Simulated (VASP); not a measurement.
Here is a VASP 6.6.1 calculation.

Contents of INCAR:

```
SYSTEM = ScAl2P3
PREC = Accurate
ENCUT = 520
EDIFF = 1E-6
ISMEAR = 0
SIGMA = 0.1
LREAL = .FALSE.
LASPH = .TRUE.
NELM = 60
ALGO = Normal
ISIF = 2
LWAVE = .FALSE.
LCHARG = .FALSE.
GGA = PE
NBANDS = 25
```

File KPOINTS:

```
Automatic mesh
0
G
  6 6 2
  0 0 0
```

The input POSCAR:

```
ScAl2P3
1.0
    3.6754149107      0.0000000000      0.0000000000
    0.0000000000      3.6754149107      0.0000000000
    0.0000000000      0.0000000000      8.3843067709
Sc Al P
1 2 3
Direct
    0.0000000000      0.0000000000      0.8564790495
    0.0000000000      0.0000000000      0.2734711608
    0.5000000000      0.5000000000      0.6205824679
    0.0000000000      0.0000000000      0.5456865214
    0.0000000000      0.5000000000      0.0831257703
    0.5000000000      0.0000000000      0.0831257703
```

Potentials or basis: VASP PAW PBE potentials, release 64 (Sc_sv, Al, P).

Command:

```bash
$ cat potpaw_PBE.64/Sc_sv/POTCAR potpaw_PBE.64/Al/POTCAR potpaw_PBE.64/P/POTCAR > POTCAR
$ mpirun -np 1 vasp_std > vasp.out
```

Question: What does it give for the largest force?

Answer: 0.025 eV/Å.

Question: Estimate the band gap on the k mesh.

Answer: Zero (bands 16 and 17 overlap by 0.94 eV).

Forces on the atoms (eV/Å):
```
Sc   0.000  0.000 -0.012
Al   0.000  0.000  0.004
Al   0.000  0.000 -0.005
P    0.000  0.000 -0.025
P    0.000  0.000  0.019
P    0.000  0.000  0.019
```

Caveat: the k points lie up to 0.37 Å⁻¹ apart, too coarse for converged energies and pressures of a metal.

Run time: the PBE single point behind this (6 atoms in its input) took 46 s (wall time) on one MPI rank of Intel Xeon Platinum 8375C (Ice Lake). The host was shared with other jobs.
